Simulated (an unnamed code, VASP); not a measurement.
## Sr: VASP beside the unnamed code

Contents of INCAR:

```
SYSTEM = Sr
PREC = Accurate
ENCUT = 520
EDIFF = 1E-6
ISMEAR = -1
SIGMA = 0.05
LREAL = .False.
LASPH = .True.
NELM = 100
ALGO = Normal
ISIF = 2
LWAVE = .False.
LCHARG = .False.
GGA = PE
NBANDS = 11
```

Contents of KPOINTS:

```
Automatic mesh
0
Gamma
  13 13 13
  0 0 0
```

The input POSCAR:

```
Sr
1.0
    3.8258591969      0.0000000000      0.0000000000
    0.0000000000      3.8258591969      0.0000000000
    0.0000000000      0.0000000000      3.8258591969
Sr
1
Direct
    0.0000000000      0.0000000000      0.0000000000
```

Input for the unnamed code:

```yaml
crystal:
  lattice:
    - [3.8258591969, 0.0, 0.0]
    - [0.0, 3.8258591969, 0.0]
    - [0.0, 0.0, 3.8258591969]
  atoms:
    - { symbol: Sr, position: [0.0, 0.0, 0.0] }
kpoints:
  mp_grid: { grid: [13, 13, 13] }
scf:
  occupations: { method: fermi_dirac, width: 0.05 }
hamiltonian:
  xc: pbe
  pseudopotentials: { kind: all_electron, lapw: { basis_error: 0.001 } }
output:
  forces: true
  stress: true
  eigenvalues: true
```

Change from the starting cell: volume scaled by 0.98.

Alike in both runs: task single point; functional PBE; k mesh 13 × 13 × 13; occupations fermi-dirac, width 0.05 eV; no spin polarisation.

|  | VASP | unnamed code |
| --- | --- | --- |
| version | VASP 6.6.1 | unnamed code |
| potentials or method | VASP PAW PBE potentials, release 64 (Sr_sv), cutoff 520 eV | all-electron LAPW, scalar-relativistic |

```csv
,VASP,unnamed code,unnamed code less VASP
pressure (GPa),0.2,0.2,0.00
```

The unnamed code ran all-electron here, and VASP with PAW potentials.

Run times:

|  | VASP | unnamed code |
| --- | --- | --- |
| wall time | not given | 4.3 s |
| run on | 1 core | 1 thread |
| processor | AMD EPYC 7R13 (Zen 3) | Arm Neoverse V1 |
| launch command | `mpirun -np 1 vasp_std > vasp.out` | `dft run input.yaml --threads 1 --pin off --max-ram 2048MiB --backend cpu --events-out ev --progress --plain --runs-dir out` |

Each time is that of a single run on a shared host, so it is rough. A run may also have computed things that aren't shown. The unnamed code was a development build. These times show the scale of the cost.
